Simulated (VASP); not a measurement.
Cd2Te:

```
Cd Te
1.0
     0.00000    3.40000    3.40000
     3.40000    0.00000    3.40000
     3.40000    3.40000    0.00000
Cd Te
2 1
Direct
  0.75000 0.75000 0.75000
  0.25000 0.25000 0.25000
  0.00000 0.00000 0.00000
```

| Property | Result |
| --- | --- |
| Program | VASP 6.6.1 |
| Task | relaxation of cell and atoms |
| Functional | PBE |
| Potentials or basis | VASP PAW PBE potentials, release 64 (Cd, Te) |
| Cutoff | 500 eV |
| k mesh | 5 × 5 × 5 |
| Occupations | gaussian, width 0.2 eV |
| Spin | no spin polarisation |

At the start: pressure 10.2 GPa; volume 26.20 Å³/atom.

Task: How do energy, volume and symmetry change on relaxing?

Result: Over 3 steps the energy falls by 154.9 meV/atom and the volume is 32.17 Å³/atom (+22.8 %); space group Fm-3m (No. 225, to 0.1 Å) before and after.

Step by step:
```
step  energy change (eV)  largest force (eV/Å)  pressure (GPa)  volume (Å³)
   1              0.0000                0.0000           10.17        78.61
   2             -0.4602                0.0000           -0.64        99.08
   3             -0.4646                0.0000            0.11        96.50
```

Final structure:
```yaml
crystal:
  lattice:
    - [0.00000, 3.64055, 3.64055]
    - [3.64055, 0.00000, 3.64055]
    - [3.64055, 3.64055, 0.00000]
  atoms:
    - { symbol: Cd, position: [0.75000, 0.75000, 0.75000] }
    - { symbol: Cd, position: [0.25000, 0.25000, 0.25000] }
    - { symbol: Te, position: [0.00000, 0.00000, 0.00000] }
```

Caveat: the volume moved by over 15 % at a fixed basis, so the end points are rough.

Time and hardware: the PBE cell relaxation behind this (3 atoms in its input) took 66 s (wall time) on one MPI rank of Intel Xeon 8481C. Launch command: `mpirun -np 1 vasp_std > vasp.out`. The host was shared with other jobs.
